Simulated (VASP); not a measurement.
# SnO (P4/nmm) in VASP: a series of runs

Runs on SnO. Level: PBE. Tasks: single point.

Everything below comes from runs of VASP 6.6.1. Logs are shortened: lines on timing, memory, paths and dates and some standing lists are left out, and cuts for length are marked.

## Step 1: The cell of the first run

The structure is tetragonal, space group P4/nmm (No. 129). The conventional cell has a = 3.802 Å, b = 3.802 Å, c = 11.172 Å, α = 90.00°, β = 90.00°, γ = 90.00°. Sn (site symmetry 4mm) has 4 O at 2.22 Å within 2.9 Å. Sn (site symmetry 4mm) has 4 O at 2.22 Å within 2.9 Å. O (site symmetry 2mm) has 4 Sn at 2.22 Å and 4 O at 2.69 Å within 2.9 Å.

## Step 2: Single point, PBE (the distance across one plane changed)

File INCAR:

```
PREC     = Accurate       # precision mode
ENCUT    = 520            # plane-wave cutoff, eV
EDIFF    = 1E-7           # SCF threshold, eV
ISMEAR   = 0              # smearing method
SIGMA    = 0.15           # smearing width, eV
LREAL    = F              # projectors in reciprocal space
LASPH    = T              # aspherical terms in the spheres
NELM     = 60             # most SCF steps
ALGO     = Normal         # electronic algorithm
ISIF     = 2              # what is computed and relaxed
LWAVE    = F              # write WAVECAR
LCHARG   = T              # write CHGCAR
GGA      = PE             # functional
LELF     = T              # ELF
LVHAR    = T            
NBANDS   = 50             # bands
```

File KPOINTS:

```
regular mesh
0
Gamma
  12 12 5
```

File POSCAR:

```
SnO
1.0
   -3.8020000000      0.0000000000      0.0000000000
    0.0000000000     -3.8020000000      0.0000000000
    0.0000000000      0.0000000000     11.1720000000
Sn O
4 4
Direct
    0.0000000000      0.5000000000      0.7525408163
    0.0000000000      0.5000000000      0.3196729323
    0.5000000000      0.0000000000      0.1131949517
    0.5000000000      0.0000000000      0.5460628357
    0.0000000000      0.0000000000      0.6493018260
    0.0000000000      0.0000000000      0.2164339420
    0.5000000000      0.5000000000      0.6493018260
    0.5000000000      0.5000000000      0.2164339420
```

Potentials or basis: VASP PAW PBE potentials, release 64 (Sn_d, O).

On the command line:

```
$ cat potpaw_PBE.64/Sn_d/POTCAR potpaw_PBE.64/O/POTCAR > POTCAR
$ mpirun -np 1 vasp_std > vasp.out
```

OUTCAR:

```text
PREC = Accurate
   ENCUT = 520
   EDIFF = 1E-7
   ISMEAR = 0
   LREAL = F
   LASPH = T
   NELM = 60
   ISIF = 2
   GGA = PE

 ion  position               nearest neighbor table
   1  0.000  0.500  0.753-   5 2.22   7 2.22   5 2.22   7 2.22   4 3.54   4 3.54   4 3.54   4 3.54

   2  0.000  0.500  0.320-   6 2.22   8 2.22   6 2.22   8 2.22   3 3.54   3 3.54   3 3.54   3 3.54
                             4 3.69   4 3.69   4 3.69   4 3.69
   3  0.500  0.000  0.113-   6 2.22   8 2.22   8 2.22   6 2.22   2 3.54   2 3.54   2 3.54   2 3.54

   4  0.500  0.000  0.546-   5 2.22   7 2.22   7 2.22   5 2.22   1 3.54   1 3.54   1 3.54   1 3.54
                             2 3.69   2 3.69   2 3.69   2 3.69
   5  0.000  0.000  0.649-   1 2.22   4 2.22   1 2.22   4 2.22
   6  0.000  0.000  0.216-   2 2.22   3 2.22   2 2.22   3 2.22
   7  0.500  0.500  0.649-   1 2.22   4 2.22   4 2.22   1 2.22
   8  0.500  0.500  0.216-   2 2.22   3 2.22   3 2.22   2 2.22

  LATTYP: Found a simple tetragonal cell.
 ALAT       =     3.8020000000
 C/A-ratio  =     2.9384534456

  Lattice vectors:

 A1 = (  -3.8020000000,   0.0000000000,   0.0000000000)
 A2 = (   0.0000000000,  -3.8020000000,   0.0000000000)
 A3 = (   0.0000000000,   0.0000000000,  11.1720000000)

Analysis of symmetry for initial positions (statically):
=====================================================================
 Subroutine PRICEL returns:
 Original cell was already a primitive cell.

 Routine SETGRP: Setting up the symmetry group for a
 simple tetragonal supercell.

 Subroutine GETGRP returns: Found 16 space group operations
 (whereof  4 operations were pure point group operations)
 out of a pool of 16 trial point group operations.

The static configuration has the point symmetry C_2v.
 The point group associated with its full space group is D_4h.

Analysis of symmetry for dynamics (positions and initial velocities):
=====================================================================
 Subroutine PRICEL returns:
 Original cell was already a primitive cell.

 Routine SETGRP: Setting up the symmetry group for a
 simple tetragonal supercell.

 Subroutine GETGRP returns: Found 16 space group operations
 (whereof  4 operations were pure point group operations)
 out of a pool of 16 trial point group operations.

The dynamic configuration has the point symmetry C_2v.
 The point group associated with its full space group is D_4h.

 Subroutine INISYM returns: Found 16 space group operations
 (whereof  4 operations are pure point group operations),
 and found     1 'primitive' translations

----------------------------------------------------------------------------------------

                                     Primitive cell

  volume of cell :     161.4935

  direct lattice vectors                    reciprocal lattice vectors
    -3.802000000  0.000000000  0.000000000    -0.263019463  0.000000000  0.000000000
     0.000000000 -3.802000000  0.000000000     0.000000000 -0.263019463  0.000000000
     0.000000000  0.000000000 11.172000000     0.000000000  0.000000000  0.089509488

  length of vectors
     3.802000000  3.802000000 11.172000000     0.263019463  0.263019463  0.089509488

  position of ions in fractional coordinates (direct lattice)
     0.000000000  0.500000000  0.752540816
     0.000000000  0.500000000  0.319672932
     0.500000000  0.000000000  0.113194952
     0.500000000  0.000000000  0.546062836
     0.000000000  0.000000000  0.649301826
     0.000000000  0.000000000  0.216433942
     0.500000000  0.500000000  0.649301826
     0.500000000  0.500000000  0.216433942

  ion indices of the primitive-cell ions
   primitive index   ion index
                 1           1
                 2           2
                 3           3
                 4           4
                 5           5
                 6           6
                 7           7
                 8           8

----------------------------------------------------------------------------------------

 KPOINTS: regular mesh

Automatic generation of k-mesh.
 Grid dimensions read from file:
 generate k-points for:   12   12    5

 Generating k-lattice:

  Cartesian coordinates                     Fractional coordinates (reciprocal lattice)
    -0.021918289  0.000000000  0.000000000     0.083333333  0.000000000  0.000000000
     0.000000000 -0.021918289  0.000000000     0.000000000  0.083333333  0.000000000
     0.000000000  0.000000000  0.017901898     0.000000000  0.000000000  0.200000000

  Length of vectors
     0.021918289  0.021918289  0.017901898

  Shift w.r.t. Gamma in fractional coordinates (k-lattice)
     0.000000000  0.000000000  0.000000000

 Subroutine IBZKPT returns following result:
 ===========================================

 Found     84 irreducible k-points:

 Following reciprocal coordinates:
            Coordinates               Weight
  0.000000  0.000000  0.000000      1.000000
  0.083333  0.000000  0.000000      4.000000
  0.166667  0.000000  0.000000      4.000000
  0.250000  0.000000  0.000000      4.000000
  0.333333  0.000000  0.000000      4.000000
  0.416667  0.000000  0.000000      4.000000
[... 16 lines left out ...]
  0.333333  0.333333  0.000000      4.000000
  0.416667  0.333333  0.000000      8.000000
 [... further k-points ...]
   k-points           NKPTS =     84   k-points in BZ     NKDIM =     84   number of bands    NBANDS=     50
   number of dos      NEDOS =    301   number of ions     NIONS =      8
   total plane-waves  NPLWV =  65856
   dimension x,y,z NGX =    28 NGY =   28 NGZ =   84
   dimension x,y,z NGXF=    56 NGYF=   56 NGZF=  168
   ions per type =               4   4
   NGX,Y,Z   is equivalent  to a cutoff of  12.24, 12.24, 12.50 a.u.
   NGXF,Y,Z  is equivalent  to a cutoff of  24.49, 24.49, 25.00 a.u.
 SYSTEM =  unknown system
   PREC   = accura    normal or accurate (medium, high low for compatibility)
   ISTART =      0    job   : 0-new  1-cont  2-samecut
   ICHARG =      2    charge: 1-file 2-atom 10-const
   ISPIN  =      1    spin polarized calculation?
   LNONCOLLINEAR =      F non collinear calculations
   LSORBIT =      F    spin-orbit coupling
   LASPH  =      T    aspherical Exc in radial PAW
   ENCUT  =  520.0 eV  38.22 Ry    6.18 a.u.   7.07  7.07 20.77*2*pi/ulx,y,z
   NELM   =     60;   NELMIN=  2; NELMDL= -5     # of ELM steps
   EDIFF  = 0.1E-06   stopping-criterion for ELM
   LREAL  =      F    real-space projection
   EDIFFG = 0.1E-05   stopping-criterion for IOM
   NSW    =      0    number of steps for IOM
   IBRION =     -1    ionic relax: 0-MD 1-quasi-New 2-CG
   NFREE  =      0    steps in history (QN), initial steepest desc. (CG)
   ISIF   =      2    stress and relaxation
   ISYM   =      2    0-nonsym 1-usesym 2-fastsym
   POTIM  = 0.5000    time-step for ionic-motion
   TEBEG  =    0.0;   TEEND  =   0.0 temperature during run
   PSTRESS=    0.0 pullay stress
   NELECT =      80.0000    total number of electrons
   NUPDOWN=      -1.0000    fix difference up-down
   EMIN   =  10.00;   EMAX   =-10.00  energy-range for DOS
   EFERMI =   0.00;   METHOD = LEGACY
   ISMEAR =     0;   SIGMA  =   0.15  broadening in eV -4-tet -1-fermi 0-gaus
   EFERMI_NEDOS =   21; number of points for ismear=-14 and -15
   IALGO  =     38    algorithm
   IMIX   =      4    mixing-type and parameters
     AMIX     =   0.40;   BMIX     =  1.00
     AMIX_MAG =   1.60;   BMIX_MAG =  1.00
  volume/ion in A,a.u.               =      20.19       136.23
  Fermi-wavevector in a.u.,A,eV,Ry     =   1.295348  2.447853 22.829573  1.677926
  Thomas-Fermi vector in A             =   2.426873
   LORBIT       =      0    0 simple, 1 ext, 2 COOP (PROOUT), +10 PAW based schemes
   GGA     = PE    functional components
   LHFCALC =     F    Hartree Fock is set to
   AEXX    =    0.0000 exact exchange contribution
   IVDW    =     0    specifies the selected vdW correction
   LEPSILON=     F    determine dielectric tensor
   LRPA    =     F    only Hartree local field effects (RPA)
 non-spin polarized calculation
 Gauss-broadening in eV      SIGMA  =   0.15
  energy-cutoff  :      520.00
  volume of cell :      161.49
 maximum number of plane-waves:      4388
   NGX = 15   NGY = 15   NGZ = 41

 number of electron      79.9999986 magnetization

 Free energy of the ion-electron system (eV)
  ---------------------------------------------------
  ext. energy  EPLUGINS =         0.00000000
  ---------------------------------------------------
  free energy    TOTEN  =       -45.26708485 eV

  energy without entropy =      -45.26708408  energy(sigma->0) =      -45.26708447

 E-fermi :   5.9420     XC(G=0):  -9.3416

 val. band max:        5.5212425213   @ k =   0.0833   0.0000   0.0000
 cond. band min:       6.3318181238   @ k =   0.5000   0.5000   0.0000
 fundamental gap:      0.8105756025
 Fermi energy:         5.9419503079

 k-point     1 :       0.0000    0.0000    0.0000
  band No.  band energies     occupation
      1     -16.2764      2.00000
      2     -16.2667      2.00000
      3     -15.8444      2.00000
      4     -15.8363      2.00000
      5     -15.8345      2.00000
      6     -15.8345      2.00000
[... 42 lines left out ...]
     49      11.2465      0.00000
     50      11.2465      0.00000

 k-point     2 :       0.0833    0.0000    0.0000
  band No.  band energies     occupation
      1     -16.2728      2.00000
      2     -16.2639      2.00000
      3     -15.8489      2.00000
      4     -15.8354      2.00000
      5     -15.8337      2.00000
      6     -15.8322      2.00000
[... 42 lines left out ...]
     49      10.8179      0.00000
     50      11.2833      0.00000

 k-point     3 :       0.1667    0.0000    0.0000
  band No.  band energies     occupation
      1     -16.2626      2.00000
      2     -16.2558      2.00000
      3     -15.8859      2.00000
      4     -15.8617      2.00000
      5     -15.8316      2.00000
      6     -15.8218      2.00000
[... 42 lines left out ...]
     49      11.0211      0.00000
     50      11.3886      0.00000

 k-point     4 :       0.2500    0.0000    0.0000
  band No.  band energies     occupation
      1     -16.2463      2.00000
      2     -16.2428      2.00000
      3     -15.9608      2.00000
      4     -15.9403      2.00000
      5     -15.8291      2.00000
      6     -15.8273      2.00000
[... 999 lines left out ...]
 k-point    23 :       0.3333    0.3333    0.0000
  band No.  band energies     occupation
      1     -16.2218      2.00000
      2     -16.2133      2.00000
      3     -16.1380      2.00000
      4     -16.1314      2.00000
      5     -15.8258      2.00000
      6     -15.8216      2.00000
[... 42 lines left out ...]
     49      11.1306      0.00000
     50      11.6487      0.00000

 k-point    24 :       0.4167    0.3333    0.0000
  band No.  band energies     occupation
      1     -16.2150      2.00000
      2     -16.2045      2.00000
      3     -16.1736      2.00000
      4     -16.1637      2.00000
      5     -15.8260      2.00000
      6     -15.8212      2.00000
[... 42 lines left out ...]
     49      11.2916      0.00000
     50      11.7322      0.00000

 [... further k-points ...]

------------------------ aborting loop because EDIFF is reached ----------------------------------------

  FORCE on cell =-STRESS in cart. coord.  units (eV):
  Direction    XX          YY          ZZ          XY          YZ          ZX
  --------------------------------------------------------------------------------------
  -------------------------------------------------------------------------------------
  Total        3.9854362      3.9854362      2.9503838     -0.0000000      0.0000000     -0.0000000
  in kB       39.5395108     39.5395108     29.2707561     -0.0000000      0.0000000     -0.0000000
  external PRESSURE =      36.1165926 kB  Pullay stress =       0.0000000 kB

 VOLUME and BASIS-vectors are now :
 -----------------------------------------------------------------------------
  energy-cutoff  :      520.00
  volume of cell :      161.49
      direct lattice vectors                 reciprocal lattice vectors
    -3.802000000  0.000000000  0.000000000    -0.263019463  0.000000000  0.000000000
     0.000000000 -3.802000000  0.000000000     0.000000000 -0.263019463  0.000000000
     0.000000000  0.000000000 11.172000000     0.000000000  0.000000000  0.089509488

 POSITION                                       TOTAL-FORCE (eV/Angst)
 -----------------------------------------------------------------------------------
      0.00000     -1.90100      8.40739        -0.000000     -0.000000      0.710582
      0.00000     -1.90100      3.57139         0.000000     -0.000000      0.524982
     -1.90100      0.00000      1.26461        -0.000000      0.000000     -0.710582
     -1.90100      0.00000      6.10061         0.000000      0.000000     -0.524982
      0.00000      0.00000      7.25400        -0.000000     -0.000000     -0.000599
      0.00000      0.00000      2.41800        -0.000000      0.000000      0.000599
     -1.90100     -1.90100      7.25400        -0.000000      0.000000     -0.000599
     -1.90100     -1.90100      2.41800        -0.000000      0.000000      0.000599
 -----------------------------------------------------------------------------------
    total drift:                               -0.000000     -0.000000      0.000097

  FREE ENERGIE OF THE ION-ELECTRON SYSTEM (eV)
  ---------------------------------------------------
  free  energy   TOTEN  =       -45.2670848549 eV

  energy  without entropy=      -45.2670840838  energy(sigma->0) =      -45.26708447
```

It took 20 min on 1 thread of Intel Xeon 8259CL, shared host; peak memory 0.55 GiB.

What came out:

| Item | Value |
| --- | --- |
| Free energy | -45.2671 eV |
| Pressure | 3.6 GPa |
| Largest force | 0.711 eV/Å |
| Band gap on the k mesh | 0.81 eV (least direct gap 1.79 eV) |

Forces on the atoms (eV/Å):
```
Sn   0.000  0.000  0.711
Sn   0.000  0.000  0.525
Sn   0.000  0.000 -0.711
Sn   0.000  0.000 -0.525
O    0.000  0.000 -0.001
O    0.000  0.000  0.001
O    0.000  0.000 -0.001
O    0.000  0.000  0.001
```

Stress tensor (GPa, compression positive):
```
3.95 0.00 0.00
0.00 3.95 0.00
0.00 0.00 2.93
```

Levels at points of the mesh, in eV from the valence-band top:
| k point | band 36 | band 37 | band 38 | band 39 | band 40 | band 41 | band 42 | band 43 | band 44 | band 45 |
| --- | --- | --- | --- | --- | --- | --- | --- | --- | --- | --- |
| (0.00, 0.00, 0.00) | -2.99 | -2.98 | -2.98 | -1.83 | 0.00 | 1.79 | 2.03 | 2.85 | 3.57 | 3.57 |
| (0.50, 0.00, 0.00) | -4.63 | -2.19 | -2.19 | -1.47 | -1.47 | 2.14 | 2.14 | 3.17 | 3.17 | 5.18 |
| (0.50, 0.50, 0.00) | -2.31 | -2.20 | -2.20 | -1.60 | -1.60 | 0.81 | 0.81 | 3.17 | 3.17 | 3.18 |

Caveat: the cell differs from its parent crystal (the distance across one plane changed); the cell stands under pressure; spin-orbit coupling is left out, which moves the levels of the heavy elements.

## Step 3: Single point, PBE (the distance across one plane changed)

File INCAR:

```
PREC = Accurate
ENCUT = 520
EDIFF = 1E-6
ISMEAR = 0
SIGMA = 0.15
LREAL = False
LASPH = True
NELM = 80
ALGO = Normal
ISIF = 2
LWAVE = False
LCHARG = False
GGA = PE
NBANDS = 50
```

File KPOINTS:

```
Automatic mesh
0
Gamma
  12 12 5
```

File POSCAR:

```
SnO
1.0
   -3.8020000000      0.0000000000      0.0000000000
    0.0000000000     -3.8020000000      0.0000000000
    0.0000000000      0.0000000000      9.9220000000
Sn O
4 4
Direct
    0.0000000000      0.5000000000      0.8473479137
    0.0000000000      0.5000000000      0.3599461802
    0.5000000000      0.0000000000      0.1274555533
    0.5000000000      0.0000000000      0.6148572868
    0.0000000000      0.0000000000      0.7311026003
    0.0000000000      0.0000000000      0.2437008668
    0.5000000000      0.5000000000      0.7311026003
    0.5000000000      0.5000000000      0.2437008668
```

Potentials or basis: VASP PAW PBE potentials, release 64 (Sn_d, O).

On the command line:

```
$ cat potpaw_PBE.64/Sn_d/POTCAR potpaw_PBE.64/O/POTCAR > POTCAR
$ mpirun -np 1 vasp_std > vasp.out
```

Run time: 16 min. Hardware: 1 thread of Intel Xeon (Emerald Rapids), shared host; peak memory 0.53 GiB.

The run converged. Its results:

| Property | Result |
| --- | --- |
| Free energy | -45.3538 eV |
| Pressure | 4.2 GPa |
| Largest force | 0.563 eV/Å |
| Band gap on the k mesh | 0.21 eV |

Forces in eV/Å, atoms in the order of the input:
```
Sn   0.000  0.000  0.563
Sn   0.000  0.000  0.466
Sn   0.000  0.000 -0.563
Sn   0.000  0.000 -0.466
O    0.000  0.000  0.019
O    0.000  0.000 -0.019
O    0.000  0.000  0.019
O    0.000  0.000 -0.019
```

Stress tensor (GPa, compression positive):
```
4.64 0.00 0.00
0.00 4.64 0.00
0.00 0.00 3.17
```

Levels at points of the mesh, in eV from the valence-band top:
| k point | band 36 | band 37 | band 38 | band 39 | band 40 | band 41 | band 42 | band 43 | band 44 | band 45 |
| --- | --- | --- | --- | --- | --- | --- | --- | --- | --- | --- |
| (0.00, 0.00, 0.00) | -3.21 | -3.19 | -3.19 | -2.27 | 0.00 | 1.70 | 2.02 | 3.10 | 3.10 | 3.69 |
| (0.50, 0.00, 0.00) | -4.84 | -2.66 | -2.66 | -1.76 | -1.76 | 2.42 | 2.42 | 3.09 | 3.09 | 5.51 |
| (0.50, 0.50, 0.00) | -2.53 | -2.53 | -2.53 | -1.89 | -1.89 | 0.21 | 0.21 | 2.39 | 2.39 | 3.82 |

Caveat: the cell differs from its parent crystal (the distance across one plane changed); the cell stands under pressure; semilocal functionals underestimate gaps, and a narrow one can read as zero; spin-orbit coupling is left out, which moves the levels of the heavy elements. A k mesh can miss the band edges.
